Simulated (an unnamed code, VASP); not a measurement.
## Two plane-wave programs on ZnGeP2

Contents of INCAR:

```
  PREC = Accurate
  ENCUT = 500
  EDIFF = 1E-6
  ISMEAR = -1
  SIGMA = 0.02
  LREAL = F
  LASPH = T
  NELM = 120
  ALGO = Normal
  ISIF = 2
  LWAVE = F
  LCHARG = F
  GGA = PE
  NBANDS = 46
  GGA_COMPAT = F
```

KPOINTS

```
regular mesh
0
Gamma
  6 6 6
```

File POSCAR:

```
ZnGeP2
1.0
   -2.7233405848      2.7233405848      5.3655858440
    2.7233405848     -2.7233405848      5.3655858440
    2.7233405848      2.7233405848     -5.3655858440
Zn Ge P
2 2 4
Direct
    0.7500000000      0.2500000000      0.5000000000
    0.0000000000      0.0000000000      0.0000000000
    0.2500000000      0.7500000000      0.5000000000
    0.5000000000      0.5000000000      0.0000000000
    0.1292100357      0.6250000000      0.0042100357
    0.8750000000      0.8707899643      0.4957899643
    0.3750000000      0.3792100357      0.5042100357
    0.6207899643      0.1250000000      0.9957899643
```

Input for the unnamed code:

```yaml
crystal:
  lattice:
    - [-2.7233405848, 2.7233405848, 5.365585844]
    - [2.7233405848, -2.7233405848, 5.365585844]
    - [2.7233405848, 2.7233405848, -5.365585844]
  atoms:
    - { symbol: Zn, position: [0.75, 0.25, 0.5] }
    - { symbol: Zn, position: [0.0, 0.0, 0.0] }
    - { symbol: Ge, position: [0.25, 0.75, 0.5] }
    - { symbol: Ge, position: [0.5, 0.5, 0.0] }
    - { symbol: P, position: [0.1292100357, 0.625, 0.0042100357] }
    - { symbol: P, position: [0.875, 0.8707899643, 0.4957899643] }
    - { symbol: P, position: [0.375, 0.3792100357, 0.5042100357] }
    - { symbol: P, position: [0.6207899643, 0.125, 0.9957899643] }
kpoints:
  mp_grid: { grid: [6, 6, 6] }
  band_path:
    path:
      - [[0.0, 0.0, 0.0], [1.262103788205e-17, -1.262103788205e-17, 0.5], [0.25, 0.25, 0.25], [-1.965744798574e-17, 0.5, 1.965744798574e-17], [0.0, 0.0, 0.0], [0.5, 0.5, -0.5], [0.3144035237815, 0.6855964762185, -0.3144035237815]]
      - [[-0.3144035237815, 0.3144035237815, 0.3144035237815], [0.0, 0.0, 0.0]]
      - [[1.262103788205e-17, -1.262103788205e-17, 0.5], [-0.1288070475631, 0.1288070475631, 0.5]]
      - [[0.5, 0.5, -0.1288070475631], [0.5, 0.5, -0.5]]
    npoints: 10
hamiltonian:
  xc: pbe
scf:
  occupations: { method: fermi_dirac, width: 0.02 }
  n_extra_bands: 6
output:
  forces: true
  stress: true
  eigenvalues: true
  write_density: true
  write_potential: true
  elf: true
  volumetric_format: npy
```

Alike in both runs: task single point; functional PBE; k mesh 6 × 6 × 6; occupations fermi-dirac, width 0.02 eV; no spin polarisation.

|  | VASP | unnamed code |
| --- | --- | --- |
| version | VASP 6.6.1 | unnamed code |
| potentials or method | VASP PAW PBE potentials, release 64 (Zn, Ge_d, P) | plane waves, PAW |
| plane-wave cutoff (eV) | 500 | 420 |
| valence electrons in the cell | 72 | 72 |

|  | VASP | unnamed code | unnamed code less VASP |
| --- | --- | --- | --- |
| gap on the k mesh at the Fermi level (eV) | 1.25 | 1.24 | -0.007 |
| pressure (GPa) | 2.4 | 2.4 | +0.03 |
| rms of the force components (eV/Å) | 0.028 | 0.041 | +0.0129 |

Atom by atom the forces differ by 0.013 eV/Å (rms over components).

Run times:

- unnamed code: 32 s of wall time on 2 threads of an AMD EPYC 7R13 (Zen 3), started by `dft run input.yaml --threads 2 --pin off --max-ram 29491MiB --backend cpu --events-out ev --progress --plain --runs-dir out`.

Each time is that of a single run on a shared host, so it is rough. A time includes anything else that the run computed. The unnamed code was a development build. These times show the scale of the cost.
